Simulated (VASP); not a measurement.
# CaScB2 (P4/mmm) in VASP: further runs, part 2 of 2

VASP 6.6.1. Earlier steps stand in the parts before.

### 3 Single point, PBE

This run uses another cell than the first one, of 16.11 Å³/atom.

The input, INCAR:

```
SYSTEM = CaScB2
PREC = Accurate
ENCUT = 520
EDIFF = 1E-7
ISMEAR = 0
SIGMA = 0.1
LREAL = .FALSE.
LASPH = .TRUE.
NELM = 80
ALGO = Normal
ISIF = 2
LWAVE = .FALSE.
LCHARG = .TRUE.
GGA = PE
LELF = .TRUE.
LVHAR = .TRUE.
NBANDS = 22
```

The input, KPOINTS:

```
regular mesh
0
G
  4 4 6
  0 0 0
```

The input, POSCAR:

```
CaScB2
1.0
    4.5005291500      0.0000000000      0.0000000000
    0.0000000000      4.5005291500      0.0000000000
    0.0000000000      0.0000000000      3.1823546800
Ca Sc B
1 1 2
Direct
    0.5000000000      0.5000000000      0.5000000000
    0.0000000000      0.0000000000      0.5000000000
    0.0000000000      0.5000000000      0.0000000000
    0.5000000000      0.0000000000      0.0000000000
```

Potentials or basis: VASP PAW PBE potentials, release 64 (Ca_sv, Sc_sv, B).

Run with:

```bash
$ cat potpaw_PBE.64/Ca_sv/POTCAR potpaw_PBE.64/Sc_sv/POTCAR potpaw_PBE.64/B/POTCAR > POTCAR
$ mpirun -np 1 vasp_std > vasp.out
```

OUTCAR:

```text
SYSTEM = CaScB2
   PREC = Accurate
   ENCUT = 520
   EDIFF = 1E-7
   ISMEAR = 0
   LREAL = .FALSE.
   LASPH = .TRUE.
   NELM = 80
   ISIF = 2
   GGA = PE

 ion  position               nearest neighbor table
   1  0.500  0.500  0.500-   2 3.18   2 3.18   2 3.18   2 3.18
   2  0.000  0.000  0.500-   3 2.76   4 2.76   3 2.76   4 2.76   3 2.76   3 2.76   4 2.76   4 2.76
                             1 3.18   1 3.18   1 3.18   1 3.18
   3  0.000  0.500  0.000-   2 2.76   2 2.76   2 2.76   2 2.76
   4  0.500  0.000  0.000-   2 2.76   2 2.76   2 2.76   2 2.76

  LATTYP: Found a simple tetragonal cell.
 ALAT       =     4.5005291500
 C/A-ratio  =     0.7071067810

  Lattice vectors:

 A1 = (   4.5005291500,   0.0000000000,   0.0000000000)
 A2 = (   0.0000000000,   4.5005291500,   0.0000000000)
 A3 = (   0.0000000000,   0.0000000000,   3.1823546800)

Analysis of symmetry for initial positions (statically):
=====================================================================
 Subroutine PRICEL returns:
 Original cell was already a primitive cell.

 Routine SETGRP: Setting up the symmetry group for a
 simple tetragonal supercell.

 Subroutine GETGRP returns: Found 16 space group operations
 (whereof 16 operations were pure point group operations)
 out of a pool of 16 trial point group operations.

The static configuration has the point symmetry D_4h.

Analysis of symmetry for dynamics (positions and initial velocities):
=====================================================================
 Subroutine PRICEL returns:
 Original cell was already a primitive cell.

 Routine SETGRP: Setting up the symmetry group for a
 simple tetragonal supercell.

 Subroutine GETGRP returns: Found 16 space group operations
 (whereof 16 operations were pure point group operations)
[... 121 lines left out ...]
   EFERMI_NEDOS =   21; number of points for ismear=-14 and -15
   IALGO  =     38    algorithm
   IMIX   =      4    mixing-type and parameters
     AMIX     =   0.40;   BMIX     =  1.00
     AMIX_MAG =   1.60;   BMIX_MAG =  1.00
  volume/ion in A,a.u.               =      16.11       108.75
  Fermi-wavevector in a.u.,A,eV,Ry     =   1.224910  2.314744 20.414242  1.500404
  Thomas-Fermi vector in A             =   2.359967
   LORBIT       =      0    0 simple, 1 ext, 2 COOP (PROOUT), +10 PAW based schemes
   GGA     = PE    functional components
   LHFCALC =     F    Hartree Fock is set to
   AEXX    =    0.0000 exact exchange contribution
   IVDW    =     0    specifies the selected vdW correction
   LEPSILON=     F    determine dielectric tensor
   LRPA    =     F    only Hartree local field effects (RPA)
 non-spin polarized calculation
 Gauss-broadening in eV      SIGMA  =   0.10
  energy-cutoff  :      520.00
  volume of cell :       64.46
 maximum number of plane-waves:      1767
 NGX is ok and might be reduce to    36

 number of electron      27.0000000 magnetization

 Free energy of the ion-electron system (eV)
  ---------------------------------------------------
  ext. energy  EPLUGINS =         0.00000000
  ---------------------------------------------------
  free energy    TOTEN  =       -19.65403943 eV

  energy without entropy =      -19.64049037  energy(sigma->0) =      -19.64726490

 E-fermi :   4.1415     XC(G=0): -10.3721

 val. band max:        4.0301903026   @ k =   0.2500   0.2500   0.1667
 cond. band min:       4.1443816798   @ k =   0.2500   0.0000   0.0000
 fundamental gap:      0.1141913772
 Fermi energy:         4.1415189121

 k-point     1 :       0.0000    0.0000    0.0000
  band No.  band energies     occupation
      1     -45.5115      2.00000
      2     -35.7038      2.00000
      3     -24.1548      2.00000
      4     -24.1548      2.00000
      5     -23.9579      2.00000
      6     -16.8179      2.00000
[... 589 lines left out ...]
     21       7.9013      0.00000
     22       9.0283      0.00000

------------------------ aborting loop because EDIFF is reached ----------------------------------------

  FORCE on cell =-STRESS in cart. coord.  units (eV):
  Direction    XX          YY          ZZ          XY          YZ          ZX
  --------------------------------------------------------------------------------------
  -------------------------------------------------------------------------------------
  Total       -2.2579793     -2.2579793     -2.0975086      0.0000000      0.0000000      0.0000000
  in kB      -56.1247990    -56.1247990    -52.1361067      0.0000000      0.0000000      0.0000000
  external PRESSURE =     -54.7952349 kB  Pullay stress =       0.0000000 kB

 VOLUME and BASIS-vectors are now :
 -----------------------------------------------------------------------------
  energy-cutoff  :      520.00
  volume of cell :       64.46
      direct lattice vectors                 reciprocal lattice vectors
     4.500529150  0.000000000  0.000000000     0.222196094  0.000000000  0.000000000
     0.000000000  4.500529150  0.000000000     0.000000000  0.222196094  0.000000000
     0.000000000  0.000000000  3.182354680     0.000000000  0.000000000  0.314232730

 POSITION                                       TOTAL-FORCE (eV/Angst)
 -----------------------------------------------------------------------------------
      2.25026      2.25026      1.59118         0.000000      0.000000      0.000000
      0.00000      0.00000      1.59118         0.000000      0.000000      0.000000
      0.00000      2.25026      0.00000         0.000000      0.000000      0.000000
      2.25026      0.00000      0.00000         0.000000      0.000000      0.000000
 -----------------------------------------------------------------------------------
    total drift:                                0.000000      0.000000      0.000000

  FREE ENERGIE OF THE ION-ELECTRON SYSTEM (eV)
  ---------------------------------------------------
  free  energy   TOTEN  =       -19.6540394323 eV

  energy  without entropy=      -19.6404903736  energy(sigma->0) =      -19.64726490
```

OSZICAR:

```text
N       E                     dE             d eps       ncg     rms          rms(c)
DAV:   1     0.275348878679E+03    0.27535E+03   -0.12858E+04  1056   0.120E+03
DAV:   2    -0.468511098817E+01   -0.28003E+03   -0.27420E+03  1064   0.405E+02
DAV:   3    -0.216051274234E+02   -0.16920E+02   -0.16417E+02  1900   0.961E+01
DAV:   4    -0.226140419961E+02   -0.10089E+01   -0.10037E+01  1668   0.154E+01
DAV:   5    -0.226909142107E+02   -0.76872E-01   -0.76835E-01  1598   0.330E+00    0.810E+00
DAV:   6    -0.196763365959E+02    0.30146E+01   -0.94452E+00  1588   0.217E+01    0.273E+00
DAV:   7    -0.196775737881E+02   -0.12372E-02   -0.45572E-01  1444   0.357E+00    0.171E+00
DAV:   8    -0.196543475753E+02    0.23226E-01   -0.53242E-02  1814   0.174E+00    0.262E-01
DAV:   9    -0.196539760209E+02    0.37155E-03   -0.50434E-03  1664   0.609E-01    0.101E-01
DAV:  10    -0.196543916938E+02   -0.41567E-03   -0.25785E-03  1698   0.445E-01    0.106E-01
DAV:  11    -0.196540736082E+02    0.31809E-03   -0.18175E-03  1614   0.372E-01    0.360E-02
DAV:  12    -0.196540631986E+02    0.10410E-04   -0.35185E-04  1586   0.167E-01    0.307E-02
DAV:  13    -0.196540396471E+02    0.23552E-04   -0.55961E-05  1604   0.697E-02    0.417E-03
DAV:  14    -0.196540394668E+02    0.18034E-06   -0.27327E-06  1676   0.110E-02    0.121E-03
DAV:  15    -0.196540394323E+02    0.34551E-07   -0.60572E-08   868   0.222E-03
   1 F= -.19654039E+02 E0= -.19647265E+02  d E =-.135491E-01
```

Run time: 38 s. Hardware: 1 thread of AMD EPYC 7R13 (Zen 3), shared host; peak memory 0.17 GiB.

What came out:

```
Free energy            : -19.6540 eV
Pressure               : -5.5 GPa
Band gap on the k mesh : zero (an odd number of electrons rules out a gap without spin polarisation)
```

Stress tensor (GPa, compression positive):
```
-5.61  0.00  0.00
 0.00 -5.61  0.00
 0.00  0.00 -5.21
```

Levels at points of the mesh, in eV from the Fermi level:
```
           k point  band 10  band 11  band 12  band 13  band 14  band 15  band 16  band 17  band 18  band 19
(0.00, 0.00, 0.00)    -5.57    -1.41    -1.41     0.07     0.48     1.71     2.52     2.52     2.52     2.56
(0.50, 0.00, 0.00)    -6.88    -1.56    -0.81    -0.77    -0.64     1.08     1.27     2.14     2.66     3.07
(0.50, 0.50, 0.00)    -5.98    -4.17    -3.55     0.44     0.85     0.88     0.88     1.55     1.78     4.59
(0.00, 0.00, 0.50)    -3.86    -2.90    -2.55    -2.55    -2.54     1.03     1.03     1.21     4.10     4.34
(0.50, 0.00, 0.50)    -5.35    -2.47    -2.37    -1.49    -0.79     1.17     1.54     1.77     2.09     3.07
(0.50, 0.50, 0.50)    -5.57    -1.77    -1.39    -1.39    -1.03     0.77     0.96     2.11     2.82     2.82
```

Caveat: the cell stands under tension; an odd number of electrons without spin polarisation forces a metal; a magnetic or distorted state may lie lower.

### 4 Relaxation of cell and atoms, PBE

This run uses another cell than the first one, of 16.11 Å³/atom.

The input, INCAR:

```
PREC = Accurate
ENCUT = 600
EDIFF = 1E-7
ISMEAR = 0
SIGMA = 0.1
LREAL = False
LASPH = True
NELM = 60
ALGO = Normal
ISIF = 3
LWAVE = False
LCHARG = False
GGA = PE
IBRION = 2
NSW = 90
EDIFFG = -0.04
```

The input, KPOINTS:

```
Automatic mesh
0
Gamma
  4 4 6
```

POSCAR is that of step 3.

Run with:

```bash
$ cat potpaw_PBE.64/Ca_sv/POTCAR potpaw_PBE.64/Sc_sv/POTCAR potpaw_PBE.64/B/POTCAR > POTCAR
$ mpirun -np 1 vasp_std > vasp.out
```

Run time: 1.9 min. Hardware: 1 thread of AMD EPYC 7R13 (Zen 3), shared host; peak memory 0.19 GiB.

Results (log left out):

```yaml
Free_energy: -19.7401 eV
Relaxed_volume: 14.98 Å³/atom
Relaxed_cell: a = 4.390 Å, b = 4.390 Å, c = 3.110 Å, α = 90.00°, β = 90.00°, γ = 90.00°
Space_group_after_relaxing_to_0.1_Å: P4/mmm (No. 123)
Energy_gained_by_relaxing: 21.2 meV/atom
Ionic_steps: 4
Pressure_after_relaxing: -0.1 GPa
Band_gap_on_the_k_mesh: zero (an odd number of electrons rules out a gap without spin polarisation)
```

Stress tensor (GPa, compression positive):
```
-0.32  0.00  0.00
 0.00 -0.32  0.00
 0.00  0.00  0.30
```

Step by step:
```csv
step,energy change (eV),largest force (eV/Å),pressure (GPa),volume (Å³)
1,0.0000,0.0000,-5.46,64.46
2,-0.0839,0.0000,0.59,59.47
3,-0.0846,0.0000,0.02,59.85
4,-0.0846,0.0000,-0.11,59.94
```

Final structure:
```
Ca Sc B
1.0
     4.39013    0.00000    0.00000
     0.00000    4.39013    0.00000
     0.00000    0.00000    3.10986
Ca Sc B
1 1 2
Cartesian
  2.1951 2.1951 1.5549
  0.0000 0.0000 1.5549
  0.0000 2.1951 0.0000
  2.1951 0.0000 0.0000
```

Levels at points of the mesh, in eV from the Fermi level:
```
           k point  band 10  band 11  band 12  band 13  band 14  band 15  band 16  band 17
(0.00, 0.00, 0.00)    -5.72    -1.41    -1.41     0.06     0.45     1.76     2.68     2.72
(0.50, 0.00, 0.00)    -7.01    -1.61    -0.84    -0.80    -0.62     1.18     1.34     2.21
(0.50, 0.50, 0.00)    -5.99    -4.35    -3.69     0.47     0.89     0.89     0.90     1.60
(0.00, 0.00, 0.50)    -4.02    -2.79    -2.79    -2.78    -2.72     1.06     1.06     1.26
(0.50, 0.00, 0.50)    -5.42    -2.55    -2.47    -1.63    -0.94     1.34     1.73     1.94
(0.50, 0.50, 0.50)    -5.73    -1.82    -1.39    -1.39    -1.00     0.86     1.04     2.29
```

Caveat: an odd number of electrons without spin polarisation forces a metal; a magnetic or distorted state may lie lower.

### 5 Single point, PBE, collinear spin

The input, INCAR:

```
SYSTEM = CaScB2
  PREC = Accurate
  ENCUT = 520
  EDIFF = 1E-6
  ISMEAR = 0
  SIGMA = 0.1
  LREAL = .FALSE.
  LASPH = .TRUE.
  NELM = 150
  ALGO = Normal
  ISIF = 2
  LWAVE = .FALSE.
  LCHARG = .TRUE.
  ISPIN = 2
  MAGMOM = 0 1 0 0
  LORBIT = 11
  LMAXMIX = 4
  GGA = PE
  LELF = .TRUE.
  LVHAR = .TRUE.
  NBANDS = 26
```

The input, KPOINTS:

```
Automatic mesh
0
G
  4 4 6
  0 0 0
```

The input, POSCAR:

```
CaScB2
1.0
    4.3623903364      0.0000000000      0.0000000000
    0.0000000000      4.3623903364      0.0000000000
    0.0000000000      0.0000000000      3.1376549444
Ca Sc B
1 1 2
Direct
    0.5000000000      0.5000000000      0.5000000000
    0.0000000000      0.0000000000      0.5000000000
    0.0000000000      0.5000000000      0.0000000000
    0.5000000000      0.0000000000      0.0000000000
```

Run with:

```bash
$ cat potpaw_PBE.64/Ca_sv/POTCAR potpaw_PBE.64/Sc_sv/POTCAR potpaw_PBE.64/B/POTCAR > POTCAR
$ mpirun -np 1 vasp_std > vasp.out
```

It took 56 s on 1 thread of AMD EPYC 7R13 (Zen 3), shared host; peak memory 0.19 GiB.

It converged, with:

```yaml
Free_energy: -19.7390 eV
Pressure: 0.1 GPa
Net_moment: 0.00 μB per cell
Valence_electrons_inside_the_program's_atomic_spheres: Ca 8.34; Sc 9.41; B 1.58
```

Stress tensor (GPa, compression positive):
```
0.11 0.00 0.00
0.00 0.11 0.00
0.00 0.00 0.22
```

Levels at points of the mesh, in eV from the Fermi level:
Spin up:
```csv
k point,band 11,band 12,band 13,band 14,band 15,band 16,band 17,band 18
"(0.00, 0.00, 0.00)",-1.35,-1.35,0.10,0.47,1.80,2.56,2.71,2.71
"(0.50, 0.00, 0.00)",-1.54,-0.76,-0.72,-0.56,1.24,1.26,2.09,2.85
"(0.50, 0.50, 0.00)",-4.33,-3.66,0.57,0.77,0.77,0.95,1.74,1.85
"(0.00, 0.00, 0.50)",-2.77,-2.77,-2.76,-2.67,1.15,1.15,1.24,4.44
"(0.50, 0.00, 0.50)",-2.52,-2.44,-1.60,-0.89,1.39,1.78,1.94,2.32
"(0.50, 0.50, 0.50)",-1.85,-1.32,-1.32,-1.02,0.85,1.05,2.30,3.16
```
Spin down:
| k point | band 11 | band 12 | band 13 | band 14 | band 15 | band 16 | band 17 | band 18 |
| --- | --- | --- | --- | --- | --- | --- | --- | --- |
| (0.00, 0.00, 0.00) | -1.35 | -1.35 | 0.10 | 0.47 | 1.80 | 2.56 | 2.71 | 2.71 |
| (0.50, 0.00, 0.00) | -1.54 | -0.76 | -0.72 | -0.56 | 1.24 | 1.26 | 2.09 | 2.85 |
| (0.50, 0.50, 0.00) | -4.33 | -3.66 | 0.57 | 0.77 | 0.77 | 0.95 | 1.74 | 1.85 |
| (0.00, 0.00, 0.50) | -2.77 | -2.77 | -2.76 | -2.67 | 1.15 | 1.15 | 1.24 | 4.44 |
| (0.50, 0.00, 0.50) | -2.52 | -2.44 | -1.60 | -0.89 | 1.39 | 1.78 | 1.94 | 2.32 |
| (0.50, 0.50, 0.50) | -1.85 | -1.32 | -1.32 | -1.02 | 0.85 | 1.05 | 2.30 | 3.16 |

Caveat: the k points lie up to 0.36 Å⁻¹ apart.

### 6 The runs side by side

| task | spin | cell | cutoff (eV) | gap on the mesh (eV) | pressure (GPa) |
| --- | --- | --- | --- | --- | --- |
| single point | off | a = 4.362, b = 4.362, c = 3.138 Å, 4 atoms | 520 | none | 0.2 |
| single point | off | a = 4.501, b = 4.501, c = 3.182 Å, 4 atoms | 520 | none | -5.5 |
| relaxation of cell and atoms | off | relaxed from a = 4.501, b = 4.501, c = 3.182 Å, 4 atoms | 600 | none | -0.1 |
| single point | collinear | a = 4.362, b = 4.362, c = 3.138 Å, 4 atoms | 520 | none | 0.1 |

Alike in all rows: level PBE; potentials or basis VASP PAW PBE potentials, release 64 (Ca_sv, Sc_sv, B); k mesh 4 × 4 × 6; smearing gaussian 0.1 eV.

Caveats: some runs use coarse meshes; an odd number of electrons without spin polarisation forces a metal (at least some runs); a magnetic or distorted state may lie lower (at least some runs); the cell stands under tension (at least some runs).

Total energies depend on the potentials used, so only differences within one code and one set of settings carry meaning.

The gap in the log of VASP goes by the Fermi energy; the results here count the filled bands.